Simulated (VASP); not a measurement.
# ScGa2N3 (R-3m) in VASP: single point with PBE

Aim: the single point of ScGa2N3 with PBE.

Everything below comes from runs of VASP 6.6.1. Logs are shortened: lines on timing, memory, paths and dates and some standing lists are left out, and cuts for length are marked.

**1. The cell of the first run**

Symmetry: R-3m, No. 166, trigonal system. The conventional cell has a = 7.138 Å, b = 7.138 Å, c = 10.707 Å, α = 90.00°, β = 90.00°, γ = 120.00°. Within 2.5 Å of Sc (site symmetry -3m) lie 2 N at 1.92 Å. Ga (site symmetry 3m) has 2 N at 1.71 to 1.73 Å within 2.3 Å. Within 2.3 Å of N (site symmetry -3m) lie 2 Ga at 1.71 Å. Within 2.3 Å of N (site symmetry 3m) lie 1 Ga at 1.73 Å and 1 Sc at 1.92 Å.

The cell was generated, and may not be a known phase.

**2. Single point, PBE**

File INCAR:

```
ALGO = Normal
EDIFF = 1E-6
ENCUT = 600
GGA = PE
GGA_COMPAT = False
ISIF = 2
ISMEAR = 0
LASPH = True
LCHARG = True
LELF = True
LREAL = False
LVHAR = True
LWAVE = False
NBANDS = 35
NELM = 120
PREC = Accurate
SIGMA = 0.15
```

File KPOINTS:

```
k-points
0
Gamma
  3 3 3
```

File POSCAR:

```
ScGa2N3
1.0
    3.5688194524      2.0604588699      3.5689119339
   -3.5688194524      2.0604588699      3.5689119339
    0.0000000000     -4.1209177446      3.5689119312
Sc Ga N
1 2 3
Direct
    0.5000000000      0.5000000000      0.5000000000
    0.8403158275      0.8403158275      0.8403158275
    0.1596841725      0.1596841725      0.1596841725
    0.0000000000      0.0000000000      0.0000000000
    0.6789269504      0.6789269504      0.6789269504
    0.3210730496      0.3210730496      0.3210730496
```

Potentials or basis: VASP PAW PBE potentials, release 64 (Sc_sv, Ga_d, N).

On the command line:

```sh
> cat potpaw_PBE.64/Sc_sv/POTCAR potpaw_PBE.64/Ga_d/POTCAR potpaw_PBE.64/N/POTCAR > POTCAR
> mpirun -np 1 vasp_std > vasp.out
```

OUTCAR:

```text
EDIFF = 1E-6
   ENCUT = 600
   GGA = PE
   ISIF = 2
   ISMEAR = 0
   LASPH = True
   LREAL = False
   NELM = 120
   PREC = Accurate

 ion  position               nearest neighbor table
   1  0.500  0.500  0.500-   5 1.92   6 1.92
   2  0.840  0.840  0.840-   4 1.71   5 1.73
   3  0.160  0.160  0.160-   4 1.71   6 1.73
   4  0.000  0.000  0.000-   2 1.71   3 1.71
   5  0.679  0.679  0.679-   2 1.73   1 1.92
   6  0.321  0.321  0.321-   3 1.73   1 1.92

  LATTYP: Found a trigonal (rhomboedric) cell.
 ALAT       =     5.4515223039
 COS(alpha) =     0.1428761812

  Lattice vectors:

 A1 = (   3.5688194524,   2.0604588699,   3.5689119339)
 A2 = (  -3.5688194524,   2.0604588699,   3.5689119339)
 A3 = (   0.0000000000,  -4.1209177446,   3.5689119312)

Analysis of symmetry for initial positions (statically):
=====================================================================
 Subroutine PRICEL returns:
 Original cell was already a primitive cell.

 Routine SETGRP: Setting up the symmetry group for a
 trigonal (rhombohedral) supercell.

 Subroutine GETGRP returns: Found 12 space group operations
 (whereof 12 operations were pure point group operations)
 out of a pool of 12 trial point group operations.

The static configuration has the point symmetry D_3d.

Analysis of symmetry for dynamics (positions and initial velocities):
=====================================================================
 Subroutine PRICEL returns:
 Original cell was already a primitive cell.

 Routine SETGRP: Setting up the symmetry group for a
 trigonal (rhombohedral) supercell.

 Subroutine GETGRP returns: Found 12 space group operations
 (whereof 12 operations were pure point group operations)
 out of a pool of 12 trial point group operations.

The dynamic configuration has the point symmetry D_3d.

 Subroutine INISYM returns: Found 12 space group operations
 (whereof 12 operations are pure point group operations),
 and found     1 'primitive' translations

----------------------------------------------------------------------------------------

                                     Primitive cell

  volume of cell :     157.4619

  direct lattice vectors                    reciprocal lattice vectors
     3.568819452  2.060458870  3.568911934     0.140102352  0.080888131  0.093399148
    -3.568819452  2.060458870  3.568911934    -0.140102352  0.080888131  0.093399148
     0.000000000 -4.120917745  3.568911931     0.000000000 -0.161776262  0.093399148

  length of vectors
     5.451522304  5.451522304  5.451522304     0.186801926  0.186801926  0.186801926

  position of ions in fractional coordinates (direct lattice)
     0.500000000  0.500000000  0.500000000
     0.840315827  0.840315827  0.840315827
     0.159684173  0.159684173  0.159684173
     0.000000000  0.000000000  0.000000000
     0.678926950  0.678926950  0.678926950
     0.321073050  0.321073050  0.321073050

  ion indices of the primitive-cell ions
   primitive index   ion index
                 1           1
                 2           2
                 3           3
                 4           4
                 5           5
                 6           6

----------------------------------------------------------------------------------------

 KPOINTS: k-points

Automatic generation of k-mesh.
 Grid dimensions read from file:
 generate k-points for:    3    3    3

 Generating k-lattice:

  Cartesian coordinates                     Fractional coordinates (reciprocal lattice)
     0.046700784  0.026962710  0.031133049     0.333333333 -0.000000000  0.000000000
    -0.046700784  0.026962710  0.031133049    -0.000000000  0.333333333  0.000000000
     0.000000000 -0.053925421  0.031133049     0.000000000  0.000000000  0.333333333

  Length of vectors
     0.062267309  0.062267309  0.062267309

  Shift w.r.t. Gamma in fractional coordinates (k-lattice)
     0.000000000  0.000000000  0.000000000

 Subroutine IBZKPT returns following result:
 ===========================================

 Found      6 irreducible k-points:

 Following reciprocal coordinates:
            Coordinates               Weight
  0.000000  0.000000  0.000000      1.000000
  0.333333 -0.000000  0.000000      6.000000
  0.333333  0.333333  0.000000      6.000000
 -0.333333  0.333333  0.000000      6.000000
  0.333333  0.333333  0.333333      2.000000
 -0.333333  0.333333  0.333333      6.000000
   k-points           NKPTS =      6   k-points in BZ     NKDIM =      6   number of bands    NBANDS=     35
   number of dos      NEDOS =    301   number of ions     NIONS =      6
   total plane-waves  NPLWV = 110592
   dimension x,y,z NGX =    48 NGY =   48 NGZ =   48
   dimension x,y,z NGXF=    96 NGYF=   96 NGZF=   96
   ions per type =               1   2   3
   NGX,Y,Z   is equivalent  to a cutoff of  14.64, 14.64, 14.64 a.u.
   NGXF,Y,Z  is equivalent  to a cutoff of  29.28, 29.28, 29.28 a.u.
 SYSTEM =  unknown system
   PREC   = accura    normal or accurate (medium, high low for compatibility)
   ISTART =      0    job   : 0-new  1-cont  2-samecut
   ICHARG =      2    charge: 1-file 2-atom 10-const
   ISPIN  =      1    spin polarized calculation?
   LNONCOLLINEAR =      F non collinear calculations
   LSORBIT =      F    spin-orbit coupling
   LASPH  =      T    aspherical Exc in radial PAW
   ENCUT  =  600.0 eV  44.10 Ry    6.64 a.u.  10.89 10.89 10.89*2*pi/ulx,y,z
   NELM   =    120;   NELMIN=  2; NELMDL= -5     # of ELM steps
   EDIFF  = 0.1E-05   stopping-criterion for ELM
   LREAL  =      F    real-space projection
   EDIFFG = 0.1E-04   stopping-criterion for IOM
   NSW    =      0    number of steps for IOM
   IBRION =     -1    ionic relax: 0-MD 1-quasi-New 2-CG
   NFREE  =      0    steps in history (QN), initial steepest desc. (CG)
   ISIF   =      2    stress and relaxation
   ISYM   =      2    0-nonsym 1-usesym 2-fastsym
   POTIM  = 0.5000    time-step for ionic-motion
   TEBEG  =    0.0;   TEEND  =   0.0 temperature during run
   PSTRESS=    0.0 pullay stress
   NELECT =      52.0000    total number of electrons
   NUPDOWN=      -1.0000    fix difference up-down
   EMIN   =  10.00;   EMAX   =-10.00  energy-range for DOS
   EFERMI =   0.00;   METHOD = LEGACY
   ISMEAR =     0;   SIGMA  =   0.15  broadening in eV -4-tet -1-fermi 0-gaus
   EFERMI_NEDOS =   21; number of points for ismear=-14 and -15
   IALGO  =     38    algorithm
   IMIX   =      4    mixing-type and parameters
     AMIX     =   0.40;   BMIX     =  1.00
     AMIX_MAG =   1.60;   BMIX_MAG =  1.00
  volume/ion in A,a.u.               =      26.24       177.10
  Fermi-wavevector in a.u.,A,eV,Ry     =   1.131577  2.138370 17.421802  1.280466
  Thomas-Fermi vector in A             =   2.268276
   LORBIT       =      0    0 simple, 1 ext, 2 COOP (PROOUT), +10 PAW based schemes
   GGA     = PE    functional components
   LHFCALC =     F    Hartree Fock is set to
   AEXX    =    0.0000 exact exchange contribution
   IVDW    =     0    specifies the selected vdW correction
   LEPSILON=     F    determine dielectric tensor
   LRPA    =     F    only Hartree local field effects (RPA)
 non-spin polarized calculation
 Gauss-broadening in eV      SIGMA  =   0.15
  energy-cutoff  :      600.00
  volume of cell :      157.46
 maximum number of plane-waves:      5306
 NGX is ok and might be reduce to    48

 number of electron      51.9999995 magnetization

 Free energy of the ion-electron system (eV)
  ---------------------------------------------------
  ext. energy  EPLUGINS =         0.00000000
  ---------------------------------------------------
  free energy    TOTEN  =       -33.31606387 eV

  energy without entropy =      -33.31604073  energy(sigma->0) =      -33.31605230

 E-fermi :   0.1239     XC(G=0):  -7.4341

 val. band max:       -0.2855085873   @ k =   0.3333   0.3333   0.3333
 cond. band min:       0.4811886171   @ k =   0.0000   0.0000   0.0000
 fundamental gap:      0.7666972043
 Fermi energy:         0.1238731611

 k-point     1 :       0.0000    0.0000    0.0000
  band No.  band energies     occupation
      1     -49.5752      2.00000
      2     -28.4251      2.00000
      3     -28.4251      2.00000
      4     -27.9533      2.00000
      5     -16.2403      2.00000
      6     -15.4444      2.00000
[... 27 lines left out ...]
     34       4.2003      0.00000
     35       4.9792      0.00000

 k-point     2 :       0.3333   -0.0000    0.0000
  band No.  band energies     occupation
      1     -49.5752      2.00000
      2     -28.4252      2.00000
      3     -28.4251      2.00000
      4     -27.9535      2.00000
      5     -16.2170      2.00000
      6     -15.4836      2.00000
[... 27 lines left out ...]
     34       4.7064      0.00000
     35       5.2171      0.00000

 k-point     3 :       0.3333    0.3333    0.0000
  band No.  band energies     occupation
      1     -49.5752      2.00000
      2     -28.4253      2.00000
      3     -28.4251      2.00000
      4     -27.9536      2.00000
      5     -16.2110      2.00000
      6     -15.4853      2.00000
[... 27 lines left out ...]
     34       4.3783      0.00000
     35       4.9114      0.00000

 k-point     4 :      -0.3333    0.3333    0.0000
  band No.  band energies     occupation
      1     -49.5752      2.00000
      2     -28.4253      2.00000
      3     -28.4251      2.00000
      4     -27.9536      2.00000
      5     -16.2288      2.00000
      6     -15.4470      2.00000
[... 27 lines left out ...]
     34       4.9805      0.00000
     35       5.5518      0.00000

 k-point     5 :       0.3333    0.3333    0.3333
  band No.  band energies     occupation
      1     -49.5752      2.00000
      2     -28.4253      2.00000
      3     -28.4253      2.00000
      4     -27.9538      2.00000
      5     -16.2231      2.00000
      6     -15.4484      2.00000
[... 27 lines left out ...]
     34       4.7775      0.00000
     35       5.0309      0.00000

 k-point     6 :      -0.3333    0.3333    0.3333
  band No.  band energies     occupation
      1     -49.5752      2.00000
      2     -28.4253      2.00000
      3     -28.4253      2.00000
      4     -27.9538      2.00000
      5     -16.2087      2.00000
      6     -15.4818      2.00000
[... 27 lines left out ...]
     34       4.7418      0.00000
     35       5.2901      0.00000

------------------------ aborting loop because EDIFF is reached ----------------------------------------

  FORCE on cell =-STRESS in cart. coord.  units (eV):
  Direction    XX          YY          ZZ          XY          YZ          ZX
  --------------------------------------------------------------------------------------
  -------------------------------------------------------------------------------------
  Total        0.4691824      0.4691824     -0.0992407      0.0000000      0.0000000     -0.0000000
  in kB        4.7739375      4.7739375     -1.0097754      0.0000000      0.0000000     -0.0000000
  external PRESSURE =       2.8460332 kB  Pullay stress =       0.0000000 kB

 VOLUME and BASIS-vectors are now :
 -----------------------------------------------------------------------------
  energy-cutoff  :      600.00
  volume of cell :      157.46
      direct lattice vectors                 reciprocal lattice vectors
     3.568819452  2.060458870  3.568911934     0.140102352  0.080888131  0.093399148
    -3.568819452  2.060458870  3.568911934    -0.140102352  0.080888131  0.093399148
     0.000000000 -4.120917745  3.568911931     0.000000000 -0.161776262  0.093399148

 POSITION                                       TOTAL-FORCE (eV/Angst)
 -----------------------------------------------------------------------------------
      0.00000     -0.00000      5.35337         0.000000     -0.000000     -0.000000
      0.00000     -0.00000      8.99704         0.000000     -0.000000      0.031454
      0.00000     -0.00000      1.70970         0.000000      0.000000     -0.031454
      0.00000      0.00000      0.00000         0.000000     -0.000000     -0.000000
      0.00000     -0.00000      7.26909         0.000000     -0.000000      0.161889
      0.00000     -0.00000      3.43764         0.000000      0.000000     -0.161889
 -----------------------------------------------------------------------------------
    total drift:                                0.000000     -0.000000      0.000000

  FREE ENERGIE OF THE ION-ELECTRON SYSTEM (eV)
  ---------------------------------------------------
  free  energy   TOTEN  =       -33.3160638678 eV

  energy  without entropy=      -33.3160407338  energy(sigma->0) =      -33.31605230
```

Wall time 60 s (1 thread of Intel Xeon 8481C, shared host); peak memory 0.33 GiB.

Results:

- Free energy: -33.3161 eV
- Pressure: 0.3 GPa
- Largest force: 0.162 eV/Å
- Band gap on the k mesh: 0.77 eV (least direct gap 0.90 eV)

Forces on the atoms (eV/Å):
```
Sc   0.000  0.000  0.000
Ga   0.000  0.000  0.031
Ga   0.000  0.000 -0.031
N    0.000  0.000  0.000
N    0.000  0.000  0.162
N    0.000  0.000 -0.162
```

Levels at points of the mesh, in eV from the valence-band top:
```csv
k point,band 24,band 25,band 26,band 27,band 28,band 29
"(0.00, 0.00, 0.00)",-1.17,-0.13,-0.13,0.77,1.83,1.83
```

Caveat: semilocal functionals underestimate gaps, and a narrow one can read as zero. A k mesh can miss the band edges.
